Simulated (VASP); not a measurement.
Here is a VASP 6.6.1 calculation.

File INCAR:

```
ALGO = Normal ; EDIFF = 1E-7
ENCUT = 520 ; GGA = PE
ISIF = 2 ; ISMEAR = 0
LASPH = True ; LCHARG = False
LREAL = False ; LWAVE = False
NBANDS = 23 ; NELM = 80
PREC = Accurate ; SIGMA = 0.2
```

File KPOINTS:

```
k-points
0
Gamma
  5 5 5
```

Contents of POSCAR:

```
BeS2
1.0
   -1.9361082061      4.4305225561      2.9545812184
    1.9361082061     -4.4305225561      2.9545812184
    1.9361082061      4.4305225561     -2.9545812184
Be S
2 4
Direct
    0.7500000000      0.7500000000      0.0000000000
    0.2500000000      0.2500000000      0.0000000000
    0.9016806767      0.3337314028      0.2354120796
    0.4016806767      0.1662685972      0.5679492739
    0.5983193233      0.8337314028      0.4320507261
    0.0983193233      0.6662685972      0.7645879204
```

Potentials or basis: VASP PAW PBE potentials, release 64 (Be, S).

Launch:

```sh
$ cat potpaw_PBE.64/Be/POTCAR potpaw_PBE.64/S/POTCAR > POTCAR
$ mpirun -np 1 vasp_std > vasp.out
```

(1) Estimate the largest force.

(2) Predict the band gap on the k mesh.

Answers

(1) 0.124 eV/Å.

(2) 1.73 eV (least direct gap 2.35 eV).

The PBE single point behind this (6 atoms in its input) took 57 s of wall time on one MPI rank of Intel Xeon Platinum 8488C (Sapphire Rapids). The host was shared, so the time is rough.
